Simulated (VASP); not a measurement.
# BaTiO3 (P4mm) in VASP: single point with PBE+U

Aim: the single point of BaTiO3 with PBE+U.

Program: VASP 6.6.1. These are calculated values, not measurements. Logs are shortened: lines on timing, memory, paths and dates and some standing lists are left out, and cuts for length are marked.

### 1 The cell of the first run

It takes space group P4mm (No. 99, tetragonal). Conventional cell: a = 4.029 Å, b = 4.029 Å, c = 11.937 Å, α = 90.00°, β = 90.00°, γ = 90.00°. Within 3.6 Å of Ba (site symmetry 4mm) lie 12 O at 2.74 to 2.85 Å and 8 Ti at 3.40 to 3.49 Å. Ba (site symmetry 4mm) has 12 O at 2.85 Å and 8 Ti at 3.49 Å within 3.8 Å. Ba (site symmetry 4mm) has 12 O at 2.85 Å and 8 Ti at 3.49 Å and 6 Ba at 3.88 to 4.03 Å within 4.1 Å. Within 2.5 Å of Ti (site symmetry 4mm) lie 6 O at 1.86 to 2.01 Å. Within 2.7 Å of Ti (site symmetry 4mm) lie 6 O at 2.01 Å. Within 2.7 Å of Ti (site symmetry 4mm) lie 6 O at 2.01 Å. Within 2.5 Å of O (site symmetry 4mm) lie 2 Ti at 1.86 to 2.01 Å. O (site symmetry 4mm) has 2 Ti at 2.01 Å within 2.7 Å.

### 2 Single point, PBE+U (the distance across one plane changed)

Contents of INCAR:

```
PREC     = Accurate       # precision mode
ENCUT    = 520            # plane-wave cutoff, eV
EDIFF    = 1E-6           # SCF threshold, eV
ISMEAR   = 0              # smearing method
SIGMA    = 0.05           # smearing width, eV
LREAL    = Auto         
LASPH    = T              # aspherical terms in the spheres
NELM     = 150            # most SCF steps
ALGO     = Normal         # electronic algorithm
ISIF     = 2              # what is computed and relaxed
LWAVE    = F              # write WAVECAR
LCHARG   = T              # write CHGCAR
LMAXMIX  = 4              # l up to which the mixer works
LDAU     = T              # DFT+U
LDAUTYPE = 2            
LDAUL    = -1 2 -1        # shell
LDAUU    = 0 4 0          # U, eV
LDAUJ    = 0 0 0        
LDAUPRINT= 1            
GGA      = PE             # functional
LELF     = T              # ELF
LVHAR    = T            
NBANDS   = 73             # bands
```

Contents of KPOINTS:

```
regular mesh
0
Gamma
  7 7 3
```

Contents of POSCAR:

```
BaTiO3
1.0
    0.0000000000     -4.0288719406      0.0000000000
    0.0000000000      0.0000000000     -4.0288719406
   11.9366158219      0.0000000000      0.0000000000
Ba Ti O
3 3 9
Direct
    0.5000000000      0.5000000000      0.0843636552
    0.5000000000      0.5000000000      0.4218857805
    0.5000000000      0.5000000000      0.7594079057
    0.0000000000      1.0000000000      0.9281689684
    0.0000000000      1.0000000000      0.2531247178
    0.0000000000      1.0000000000      0.5906468431
    1.0000000000      0.0000000000      0.0843636552
    1.0000000000      0.0000000000      0.4218857805
    1.0000000000      0.0000000000      0.7594079057
    0.5000000000      0.0000000000      0.2531247178
    0.5000000000      0.0000000000      0.5906468431
    0.5000000000      0.0000000000      0.9281689684
    0.0000000000      0.5000000000      0.2531247178
    0.0000000000      0.5000000000      0.5906468431
    0.0000000000      0.5000000000      0.9281689684
```

Potentials or basis: VASP PAW PBE potentials, release 64 (Ba_sv, Ti_sv, O).

Launch:

```bash
$ cat potpaw_PBE.64/Ba_sv/POTCAR potpaw_PBE.64/Ti_sv/POTCAR potpaw_PBE.64/O/POTCAR > POTCAR
$ mpirun -np 1 vasp_std > vasp.out
```

OUTCAR:

```text
PREC = Accurate
   ENCUT = 520
   EDIFF = 1E-6
   ISMEAR = 0
   LREAL = Auto
   LASPH = T
   NELM = 150
   ISIF = 2
   GGA = PE

 ion  position               nearest neighbor table
   1  0.500  0.500  0.084-  12 2.74  15 2.74  12 2.74  15 2.74  10 2.85  13 2.85  13 2.85  10 2.85
                             7 2.85   7 2.85   7 2.85   7 2.85   4 3.40   4 3.40   4 3.40   4 3.40
   2  0.500  0.500  0.422-  11 2.85  14 2.85  11 2.85  14 2.85   8 2.85   8 2.85   8 2.85   8 2.85
                            13 2.85  13 2.85  10 2.85  10 2.85   6 3.49   6 3.49   6 3.49   6 3.49
   3  0.500  0.500  0.759-  11 2.85  14 2.85  11 2.85  14 2.85   9 2.85   9 2.85   9 2.85   9 2.85
                            12 2.85  15 2.85  15 2.85  12 2.85   6 3.49   6 3.49   6 3.49   6 3.49
   4  0.000  0.000  0.928-   7 1.86  12 2.01  15 2.01  15 2.01  12 2.01   9 2.01   1 3.40   1 3.40
                             1 3.40   1 3.40   3 3.49   3 3.49   3 3.49   3 3.49
   5  0.000  0.000  0.253-   7 2.01  10 2.01  13 2.01  13 2.01  10 2.01   8 2.01   1 3.49   1 3.49
                             1 3.49   1 3.49   2 3.49   2 3.49   2 3.49   2 3.49
   6  0.000  0.000  0.591-   9 2.01   8 2.01  11 2.01  14 2.01  14 2.01  11 2.01   3 3.49   3 3.49
                             3 3.49   3 3.49   2 3.49   2 3.49   2 3.49   2 3.49
   7  0.000  0.000  0.084-   4 1.86   5 2.01   1 2.85   1 2.85   1 2.85   1 2.85
   8  0.000  0.000  0.422-   6 2.01   5 2.01   2 2.85   2 2.85   2 2.85   2 2.85
   9  0.000  0.000  0.759-   6 2.01   4 2.01   3 2.85   3 2.85   3 2.85   3 2.85
  10  0.500  0.000  0.253-   5 2.01   5 2.01   1 2.85   1 2.85   2 2.85   2 2.85
  11  0.500  0.000  0.591-   6 2.01   6 2.01   3 2.85   3 2.85   2 2.85   2 2.85
  12  0.500  0.000  0.928-   4 2.01   4 2.01   1 2.74   1 2.74   3 2.85   3 2.85
  13  0.000  0.500  0.253-   5 2.01   5 2.01   1 2.85   1 2.85   2 2.85   2 2.85
  14  0.000  0.500  0.591-   6 2.01   6 2.01   3 2.85   3 2.85   2 2.85   2 2.85
  15  0.000  0.500  0.928-   4 2.01   4 2.01   1 2.74   1 2.74   3 2.85   3 2.85

  LATTYP: Found a simple tetragonal cell.
 ALAT       =     4.0288719406
 C/A-ratio  =     2.9627687347

  Lattice vectors:

 A1 = (   0.0000000000,  -4.0288719406,   0.0000000000)
 A2 = (   0.0000000000,   0.0000000000,  -4.0288719406)
 A3 = (  11.9366158219,   0.0000000000,   0.0000000000)

Analysis of symmetry for initial positions (statically):
=====================================================================
 Subroutine PRICEL returns:
 Original cell was already a primitive cell.

 Routine SETGRP: Setting up the symmetry group for a
 simple tetragonal supercell.

 Subroutine GETGRP returns: Found  8 space group operations
 (whereof  8 operations were pure point group operations)
 out of a pool of 16 trial point group operations.

The static configuration has the point symmetry C_4v.

Analysis of symmetry for dynamics (positions and initial velocities):
=====================================================================
 Subroutine PRICEL returns:
 Original cell was already a primitive cell.

 Routine SETGRP: Setting up the symmetry group for a
 simple tetragonal supercell.

 Subroutine GETGRP returns: Found  8 space group operations
 (whereof  8 operations were pure point group operations)
 out of a pool of 16 trial point group operations.

The dynamic configuration has the point symmetry C_4v.

 Subroutine INISYM returns: Found  8 space group operations
 (whereof  8 operations are pure point group operations),
 and found     1 'primitive' translations

----------------------------------------------------------------------------------------

                                     Primitive cell

  volume of cell :     193.7529

  direct lattice vectors                    reciprocal lattice vectors
     0.000000000 -4.028871941  0.000000000     0.000000000 -0.248208435  0.000000000
     0.000000000  0.000000000 -4.028871941     0.000000000  0.000000000 -0.248208435
    11.936615822  0.000000000  0.000000000     0.083775839  0.000000000  0.000000000

  length of vectors
     4.028871941  4.028871941 11.936615822     0.248208435  0.248208435  0.083775839

  position of ions in fractional coordinates (direct lattice)
     0.500000000  0.500000000  0.084363655
     0.500000000  0.500000000  0.421885780
     0.500000000  0.500000000  0.759407906
     0.000000000  0.000000000  0.928168968
[... 84 lines left out ...]
   NGX,Y,Z   is equivalent  to a cutoff of  12.38, 12.38, 12.53 a.u.
   NGXF,Y,Z  is equivalent  to a cutoff of  24.76, 24.76, 25.07 a.u.
 SYSTEM =  unknown system
   PREC   = accura    normal or accurate (medium, high low for compatibility)
   ISTART =      0    job   : 0-new  1-cont  2-samecut
   ICHARG =      2    charge: 1-file 2-atom 10-const
   ISPIN  =      1    spin polarized calculation?
   LNONCOLLINEAR =      F non collinear calculations
   LSORBIT =      F    spin-orbit coupling
   LASPH  =      T    aspherical Exc in radial PAW
   ENCUT  =  520.0 eV  38.22 Ry    6.18 a.u.   7.49  7.49 22.19*2*pi/ulx,y,z
   NELM   =    150;   NELMIN=  2; NELMDL= -5     # of ELM steps
   EDIFF  = 0.1E-05   stopping-criterion for ELM
   LREAL  =      T    real-space projection
   EDIFFG = 0.1E-04   stopping-criterion for IOM
   NSW    =      0    number of steps for IOM
   IBRION =     -1    ionic relax: 0-MD 1-quasi-New 2-CG
   NFREE  =      0    steps in history (QN), initial steepest desc. (CG)
   ISIF   =      2    stress and relaxation
   ISYM   =      2    0-nonsym 1-usesym 2-fastsym
   POTIM  = 0.5000    time-step for ionic-motion
   TEBEG  =    0.0;   TEEND  =   0.0 temperature during run
   PSTRESS=    0.0 pullay stress
   NELECT =     120.0000    total number of electrons
   NUPDOWN=      -1.0000    fix difference up-down
   EMIN   =  10.00;   EMAX   =-10.00  energy-range for DOS
   EFERMI =   0.00;   METHOD = LEGACY
   ISMEAR =     0;   SIGMA  =   0.05  broadening in eV -4-tet -1-fermi 0-gaus
   EFERMI_NEDOS =   21; number of points for ismear=-14 and -15
   IALGO  =     38    algorithm
   IMIX   =      4    mixing-type and parameters
     AMIX     =   0.40;   BMIX     =  1.00
     AMIX_MAG =   1.60;   BMIX_MAG =  1.00
  volume/ion in A,a.u.               =      12.92        87.17
  Fermi-wavevector in a.u.,A,eV,Ry     =   1.395466  2.637048 26.494963  1.947325
  Thomas-Fermi vector in A             =   2.518915
   LORBIT       =      0    0 simple, 1 ext, 2 COOP (PROOUT), +10 PAW based schemes
 LDA+U is selected, type is set to LDAUTYPE =  2
   angular momentum for each species LDAUL =    -1    2   -1
   U (eV)           for each species LDAUU =   0.0  4.0  0.0
   J (eV)           for each species LDAUJ =   0.0  0.0  0.0
   GGA     = PE    functional components
   LHFCALC =     F    Hartree Fock is set to
   AEXX    =    0.0000 exact exchange contribution
   IVDW    =     0    specifies the selected vdW correction
   LEPSILON=     F    determine dielectric tensor
   LRPA    =     F    only Hartree local field effects (RPA)
 non-spin polarized calculation
 Gauss-broadening in eV      SIGMA  =   0.05
  energy-cutoff  :      520.00
  volume of cell :      193.75
 maximum number of plane-waves:      5257
 NGX is ok and might be reduce to    30

atom =   4  type =  2  l = 2

 onsite density matrix

spin component  1
[... 83 lines left out ...]
  o =  0.1026  v =  0.0000 -1.0000  0.0000  0.0000  0.0000  0.0000  0.0000  0.0000  0.0000  0.0000      0.0000  0.0000  0.0000  0.0000  0.0000  0.0000  0.0000  0.0000  0.0000  0.0000
  o =  0.1026  v =  0.0000  0.0000  0.0000  0.0000  0.0000  0.0000 -1.0000  0.0000  0.0000  0.0000      0.0000  0.0000  0.0000  0.0000  0.0000  0.0000  0.0000  0.0000  0.0000  0.0000
  o =  0.1028  v =  0.0000  0.0000 -0.0000  1.0000 -0.0000  0.0000  0.0000  0.0000  0.0000  0.0000      0.0000  0.0000  0.0000  0.0000  0.0000  0.0000  0.0000  0.0000  0.0000  0.0000
  o =  0.1028  v =  0.0000  0.0000  0.0000  0.0000  0.0000  0.0000  0.0000 -0.0000  1.0000 -0.0000      0.0000  0.0000  0.0000  0.0000  0.0000  0.0000  0.0000  0.0000  0.0000  0.0000
  o =  0.1028  v =  0.0000  0.0000  0.0000  0.0000  0.0000  1.0000  0.0000  0.0000  0.0000  0.0000      0.0000  0.0000  0.0000  0.0000  0.0000  0.0000  0.0000  0.0000  0.0000  0.0000
  o =  0.1028  v =  1.0000  0.0000  0.0000  0.0000  0.0000  0.0000  0.0000  0.0000  0.0000  0.0000      0.0000  0.0000  0.0000  0.0000  0.0000  0.0000  0.0000  0.0000  0.0000  0.0000
  o =  0.2335  v =  0.0000 -0.0000 -0.8660 -0.0000 -0.5000  0.0000  0.0000  0.0000  0.0000  0.0000      0.0000  0.0000  0.0000  0.0000  0.0000  0.0000  0.0000  0.0000  0.0000  0.0000
  o =  0.2335  v =  0.0000  0.0000  0.0000  0.0000  0.0000  0.0000 -0.0000 -0.8660 -0.0000 -0.5000      0.0000  0.0000  0.0000  0.0000  0.0000  0.0000  0.0000  0.0000  0.0000  0.0000
  o =  0.2348  v =  0.0000  0.0000  0.0000  0.0000  0.0000  0.0000 -0.0000  0.5000 -0.0000 -0.8660      0.0000  0.0000  0.0000  0.0000  0.0000  0.0000  0.0000  0.0000  0.0000  0.0000
  o =  0.2348  v =  0.0000 -0.0000  0.5000 -0.0000 -0.8660  0.0000  0.0000  0.0000  0.0000  0.0000      0.0000  0.0000  0.0000  0.0000  0.0000  0.0000  0.0000  0.0000  0.0000  0.0000

 number of electron     119.9999946 magnetization

 Free energy of the ion-electron system (eV)
  ---------------------------------------------------
  ext. energy  EPLUGINS =         0.00000000
  ---------------------------------------------------
  free energy    TOTEN  =      -111.78279900 eV

  energy without entropy =     -111.78279900  energy(sigma->0) =     -111.78279900

 E-fermi :   4.2898     XC(G=0): -11.2276

 val. band max:        3.8856387126   @ k =   0.4286   0.4286   0.3333
 cond. band min:       6.0562584755   @ k =   0.0000   0.0000   0.0000
 fundamental gap:      2.1706197629
 Fermi energy:         4.2897969208

 k-point     1 :       0.0000    0.0000    0.0000
  band No.  band energies     occupation
      1     -54.0062      2.00000
      2     -53.8543      2.00000
      3     -53.6621      2.00000
      4     -30.1876      2.00000
      5     -30.1516      2.00000
      6     -30.1516      2.00000
[... 1489 lines left out ...]
     71       9.8872      0.00000
     72      10.7101      0.00000
 [bands above 72 left out]

------------------------ aborting loop because EDIFF is reached ----------------------------------------

  FORCE on cell =-STRESS in cart. coord.  units (eV):
  Direction    XX          YY          ZZ          XY          YZ          ZX
  --------------------------------------------------------------------------------------
  -------------------------------------------------------------------------------------
  Total       10.2662135      6.0751165      6.0751165      0.0000000      0.0000000     -0.0000000
  in kB       84.8931661     50.2362311     50.2362311      0.0000000      0.0000000     -0.0000000
  external PRESSURE =      61.7885428 kB  Pullay stress =       0.0000000 kB

 VOLUME and BASIS-vectors are now :
 -----------------------------------------------------------------------------
  energy-cutoff  :      520.00
  volume of cell :      193.75
      direct lattice vectors                 reciprocal lattice vectors
     0.000000000 -4.028871941  0.000000000     0.000000000 -0.248208435  0.000000000
     0.000000000  0.000000000 -4.028871941     0.000000000  0.000000000 -0.248208435
    11.936615822  0.000000000  0.000000000     0.083775839  0.000000000  0.000000000

 POSITION                                       TOTAL-FORCE (eV/Angst)
 -----------------------------------------------------------------------------------
      1.00702     -2.01444     -2.01444         0.515779      0.000000     -0.000000
      5.03589     -2.01444     -2.01444         0.065021      0.000000      0.000000
      9.06476     -2.01444     -2.01444        -0.118435      0.000000      0.000000
     11.07920      0.00000      0.00000        -1.484487      0.000000     -0.000000
      3.02145      0.00000      0.00000         0.466914      0.000000      0.000000
      7.05032      0.00000      0.00000         0.289591      0.000000     -0.000000
      1.00702      0.00000      0.00000         1.733249      0.000000     -0.000000
      5.03589      0.00000      0.00000        -0.209033      0.000000      0.000000
      9.06476      0.00000      0.00000        -0.391208      0.000000     -0.000000
      3.02145     -2.01444      0.00000        -0.044454      0.000000      0.000000
      7.05032     -2.01444      0.00000        -0.058300      0.000000     -0.000000
     11.07920     -2.01444      0.00000        -0.330942      0.000000     -0.000000
      3.02145      0.00000     -2.01444        -0.044454      0.000000      0.000000
      7.05032      0.00000     -2.01444        -0.058300     -0.000000     -0.000000
     11.07920      0.00000     -2.01444        -0.330942      0.000000     -0.000000
 -----------------------------------------------------------------------------------
    total drift:                                0.003853     -0.000000     -0.000000

  FREE ENERGIE OF THE ION-ELECTRON SYSTEM (eV)
  ---------------------------------------------------
  free  energy   TOTEN  =      -111.7827989993 eV

  energy  without entropy=     -111.7827989993  energy(sigma->0) =     -111.78279900
```

Run time: 12 min. Hardware: 1 thread of Intel Xeon 8481C, shared host; peak memory 0.37 GiB.

What came out:

| Item | Value |
| --- | --- |
| Free energy | -111.7828 eV |
| Pressure | 6.2 GPa |
| Largest force | 1.733 eV/Å |
| Band gap on the k mesh | 2.17 eV |

Forces in eV/Å, atoms in the order of the input:
```
Ba   0.516  0.000  0.000
Ba   0.065  0.000  0.000
Ba  -0.118  0.000  0.000
Ti  -1.484  0.000  0.000
Ti   0.467  0.000  0.000
Ti   0.290  0.000  0.000
O    1.733  0.000  0.000
O   -0.209  0.000  0.000
O   -0.391  0.000  0.000
O   -0.044  0.000  0.000
O   -0.058  0.000  0.000
O   -0.331  0.000  0.000
O   -0.044  0.000  0.000
O   -0.058  0.000  0.000
O   -0.331  0.000  0.000
```

Eigenvalues of the final occupation matrices:
```csv
site,spin,trace,eigenvalues
site 4 d,1,0.81,0.10 0.11 0.11 0.23 0.26
site 4 d,2,0.81,0.10 0.11 0.11 0.23 0.26
site 5 d,1,0.78,0.10 0.10 0.10 0.23 0.23
site 5 d,2,0.78,0.10 0.10 0.10 0.23 0.23
site 6 d,1,0.78,0.10 0.10 0.10 0.23 0.23
site 6 d,2,0.78,0.10 0.10 0.10 0.23 0.23
```

Caveat: the cell differs from its parent crystal (the distance across one plane changed); the cell stands under pressure; spin-orbit coupling is left out, which moves the levels of the heavy elements; forces of over 1 eV/Å act on the atoms, so gaps and moduli don't describe the material at rest.
